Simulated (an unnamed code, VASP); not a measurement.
## K2Sr: VASP beside the unnamed code

```
K Sr
1.0
    11.39780    0.00000    0.00000
     0.00000   11.39780    0.00000
     0.00000    0.00000    4.31642
K Sr
4 2
Direct
  0.26147 0.26147 0.00000
  0.23853 0.76147 0.50000
  0.73853 0.73853 0.00000
  0.76147 0.23853 0.50000
  0.00000 0.00000 0.00000
  0.50000 0.50000 0.50000
```

Alike in both runs: functional PBE; k mesh 4 × 4 × 8; occupations gaussian, width 0.1 eV; no spin polarisation.

The unnamed code relaxed the structure, and its values are those at the end. VASP's run is a single point on that final structure, the one shown.

```csv
,VASP,unnamed code
version,VASP 6.6.1,unnamed code
potentials or method,"VASP PAW PBE potentials, release 64 (K_sv, Sr_sv)","scalar-relativistic, plane waves, PAW"
plane-wave cutoff (eV),520,420
valence electrons in the cell,56,56
```

VASP gave:

| Quantity | Value |
| --- | --- |
| gap on the k mesh at the Fermi level (eV) | none |
| pressure (GPa) | 0.0 |
| rms of the force components (eV/Å) | 0.004 |

Which values does the unnamed code return?

gap on the k mesh at the Fermi level (eV): none; pressure (GPa): 0.0; rms of the force components (eV/Å): 0.003.

A gap of «none» marks a metal or a gap that the smearing closes. With one functional, cell and mesh, what is left measures potentials, basis and numerics.

How long it took:

|  | VASP | unnamed code |
| --- | --- | --- |
| wall time | not given | 154 s |
| run on | 1 core | 1 thread |
| processor | Intel Xeon Platinum 8259CL (Skylake/Cascade Lake) | Arm Neoverse V2 |
| launch command | `mpirun -np 1 vasp_std > vasp.out` | `dft run input.yaml --threads 1 --pin off --max-ram 2560MiB --backend cpu --events-out ev --progress --plain --runs-dir out` |

Each run was timed once on a shared host, so it is rough. The unnamed code's time covers its whole relaxation, of 5 steps. The unnamed code was a development build.
